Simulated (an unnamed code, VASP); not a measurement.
One calculation of BeZn3Se4, two programs

POSCAR

```
BeZn3Se4
1.0
    3.9487355755      0.0000000000      0.0000000000
   -1.9743677878      3.4197053212      0.0000000000
    0.0000000000      0.0000000000     13.0379726000
Be Zn Se
1 3 4
Direct
    0.3333333333      0.6666666667      0.0012130000
    0.3333333333      0.6666666667      0.5008500000
    0.6666666667      0.3333333333      0.2425510000
    0.6666666667      0.3333333333      0.7597200000
    0.3333333333      0.6666666667      0.1733880000
    0.3333333333      0.6666666667      0.6903950000
    0.6666666667      0.3333333333      0.4319450000
    0.6666666667      0.3333333333      0.9499360000
```

INCAR.step1

```
SYSTEM = BeZn3Se4
PREC = Accurate ; ENCUT = 520
ISMEAR = 0 ; SIGMA = 0.02
LREAL = .False. ; LASPH = .True.
NELM = 60 ; NBANDS = 41
GGA = PE ; ALGO = Normal
EDIFF = 1E-4 ; LWAVE = .True.
LCHARG = .False.
```

Contents of INCAR.step2:

```
SYSTEM = BeZn3Se4
PREC = Accurate ; ENCUT = 520
EDIFF = 1E-6 ; ISMEAR = 0
SIGMA = 0.02 ; LREAL = .False.
LASPH = .True. ; NELM = 60
ALGO = Normal ; ISIF = 2
LWAVE = .False. ; LCHARG = .True.
METAGGA = R2SCAN ; LMIXTAU = .True.
LELF = .True. ; LVHAR = .True.
NBANDS = 41 ; ISTART = 1
```

File KPOINTS:

```
Automatic mesh
0
Gamma
  12 12 2
  0 0 0
```

Input for the unnamed code:

```yaml
crystal:
  lattice:
    - [3.9487355755, 0.0, 0.0]
    - [-1.9743677878, 3.4197053212, 0.0]
    - [0.0, 0.0, 13.0379726]
  atoms:
    - { symbol: Be, position: [0.3333333333, 0.6666666667, 0.001213] }
    - { symbol: Zn, position: [0.3333333333, 0.6666666667, 0.50085] }
    - { symbol: Zn, position: [0.6666666667, 0.3333333333, 0.242551] }
    - { symbol: Zn, position: [0.6666666667, 0.3333333333, 0.75972] }
    - { symbol: Se, position: [0.3333333333, 0.6666666667, 0.173388] }
    - { symbol: Se, position: [0.3333333333, 0.6666666667, 0.690395] }
    - { symbol: Se, position: [0.6666666667, 0.3333333333, 0.431945] }
    - { symbol: Se, position: [0.6666666667, 0.3333333333, 0.949936] }
basis:
  ecutwfc: 500
kpoints:
  mp_grid: { grid: [12, 12, 2] }
  band_path:
    path:
      - [[0.0, 0.0, 0.0], [0.5, 0.0, 0.0], [0.33333333, 0.33333333, 0.0], [0.0, 0.0, 0.0], [0.0, 0.0, 0.5], [0.5, 0.0, 0.5], [0.33333333, 0.33333333, 0.5], [0.0, 0.0, 0.5]]
      - [[0.5, 0.0, 0.5], [0.5, 0.0, 0.0]]
      - [[0.33333333, 0.33333333, 0.5], [0.33333333, 0.33333333, 0.0]]
    npoints: 14
hamiltonian:
  xc: r2scan
scf:
  occupations: { method: gaussian, width: 0.02 }
  n_extra_bands: 20
output:
  forces: true
  stress: true
  eigenvalues: true
  populations: true
  dos: { projected: true, de: 0.02, nscf_kmesh: { grid: [18, 18, 3] } }
  bader: true
  write_density: true
  write_potential: true
  elf: true
  volumetric_format: npy
```

Alike in both runs: task single point; functional r2SCAN; k mesh 12 × 12 × 2; occupations gaussian, width 0.02 eV; no spin polarisation.

```csv
,VASP,unnamed code
version,VASP 6.6.1,unnamed code
potentials or method,"VASP PAW PBE potentials, release 64 (Be, Zn, Se)","scalar-relativistic, plane waves, PAW"
plane-wave cutoff (eV),520,500
valence electrons in the cell,62,102
```

|  | VASP | unnamed code | unnamed code less VASP |
| --- | --- | --- | --- |
| gap on the k mesh at the Fermi level (eV) | 2.18 | 2.17 | -0.003 |
| least direct gap on the mesh (eV) | 2.18 | 2.17 | -0.003 |
| pressure (GPa) | -1.8 | -1.9 | -0.07 |
| traceless stress, the component that is largest in VASP (GPa) | -0.06 | -0.08 | -0.024 |
| rms of the force components (eV/Å) | 0.040 | 0.040 | +0.0005 |

VASP's potentials were made for PBE, not for r2SCAN. Atom by atom the forces differ by 0.006 eV/Å (rms over components). VASP's potentials hold 62 valence electrons a cell and the unnamed code's 102, so a difference there can come from the potentials and not from the codes.

Cost of the runs:

|  | unnamed code | VASP |
| --- | --- | --- |
| wall time | 62 s | not given |
| run on | 4 threads | 1 core |
| processor | Intel Xeon 6975P-C (Granite Rapids) | Intel Xeon Platinum 8259CL (Skylake/Cascade Lake) |
| launch command | `dft run input.yaml --threads 4 --pin off --max-ram 8192MiB --backend cpu --events-out ev --progress --plain --runs-dir out` | `mpirun -np 1 vasp_std > vasp.out` |

Each time is that of a single run on a host shared with other jobs, which can slow it. A run may also have computed things that aren't shown. The unnamed code was a development build. These times show the scale of the cost.
